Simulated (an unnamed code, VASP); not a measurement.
**ZrAl5N6: VASP beside the unnamed code**

The input INCAR:

```
  ALGO = Normal
  EDIFF = 1E-7
  EDIFFG = -0.04
  ENCUT = 600
  GGA = PE
  IBRION = 2
  ISIF = 3
  ISMEAR = 0
  LASPH = T
  LCHARG = F
  LREAL = F
  LWAVE = F
  NELM = 100
  NSW = 90
  PREC = Accurate
  SIGMA = 0.1
```

The input KPOINTS:

```
k-points
0
Gamma
  6 6 1
```

POSCAR

```
ZrAl5N6
1.0
    3.3304038000      0.0000000000      0.0000000000
   -1.6652019000      2.8842143000      0.0000000000
    0.0000000000      0.0000000000     16.3155799000
Zr Al N
1 5 6
Direct
    0.0000000000      0.0000000000      0.0000000000
    0.6666666700      0.3333333300      0.1666666700
    0.3333333300      0.6666666700      0.3333333300
    0.0000000000      0.0000000000      0.5000000000
    0.6666666700      0.3333333300      0.6666666700
    0.3333333300      0.6666666700      0.8333333300
    0.6666666700      0.3333333300      0.9166666700
    0.3333333300      0.6666666700      0.0833333300
    0.0000000000      0.0000000000      0.2500000000
    0.6666666700      0.3333333300      0.4166666700
    0.3333333300      0.6666666700      0.5833333300
    0.0000000000      0.0000000000      0.7500000000
```

Input for the unnamed code:

```yaml
crystal:
  lattice:
    - [3.3304038, 0.0, 0.0]
    - [-1.6652019, 2.8842143, 0.0]
    - [0.0, 0.0, 16.3155799]
  atoms:
    - { symbol: Zr, position: [0.0, 0.0, 0.0] }
    - { symbol: Al, position: [0.66666667, 0.33333333, 0.16666667] }
    - { symbol: Al, position: [0.33333333, 0.66666667, 0.33333333] }
    - { symbol: Al, position: [0.0, 0.0, 0.5] }
    - { symbol: Al, position: [0.66666667, 0.33333333, 0.66666667] }
    - { symbol: Al, position: [0.33333333, 0.66666667, 0.83333333] }
    - { symbol: "N", position: [0.66666667, 0.33333333, 0.91666667] }
    - { symbol: "N", position: [0.33333333, 0.66666667, 0.08333333] }
    - { symbol: "N", position: [0.0, 0.0, 0.25] }
    - { symbol: "N", position: [0.66666667, 0.33333333, 0.41666667] }
    - { symbol: "N", position: [0.33333333, 0.66666667, 0.58333333] }
    - { symbol: "N", position: [0.0, 0.0, 0.75] }
basis:
  ecutwfc: 420
kpoints:
  mp_grid: { grid: [6, 6, 1] }
hamiltonian:
  xc: pbe
scf:
  occupations: { method: gaussian, width: 0.1 }
  lower_state_search: "off"
output:
  forces: true
  stress: true
  eigenvalues: true
relax:
  adjacent_minimum: "off"
  f_tol: 0.04
  max_steps: 70
  cell: { stress_tol: 0.4 }
```

Alike in both runs: task relaxation of cell and atoms; functional PBE; k mesh 6 × 6 × 1; occupations gaussian, width 0.1 eV; no spin polarisation.

|  | VASP | unnamed code |
| --- | --- | --- |
| version | VASP 6.6.1 | unnamed code |
| potentials or method | VASP PAW PBE potentials, release 64 (Zr_sv, Al, N), cutoff 600 eV | scalar-relativistic, plane waves, PAW |
| valence electrons in the cell | 57 | 57 |

|  | VASP | unnamed code | unnamed code less VASP |
| --- | --- | --- | --- |
| gap on the k mesh at the Fermi level, each at its own relaxed structure (eV) | none | none | - |
| relaxed volume (Å³/atom) | 9.10 | 9.10 | 0.000 |
| relaxed cell length with the largest relative difference (Å) | 14.618 | 14.621 | +0.0035 |

A gap of «none» marks a metal or a gap that the smearing closes.

The k mesh is coarse, so the values compare programs but aren't converged. Noted on VASP's run: the volume moved by over 15 %.

How long it took:

- unnamed code: 71 s of wall time on 1 thread of an Intel Xeon at 2.5 GHz (Skylake/Cascade Lake), started by `dft run input.yaml --threads 1 --pin off --max-ram 2560MiB --backend cpu --events-out ev --progress --plain --runs-dir out`.

Each time is that of a single run on a host shared with other jobs, which can slow it. The unnamed code's time covers its whole relaxation, of 9 steps. The unnamed code was a development build.
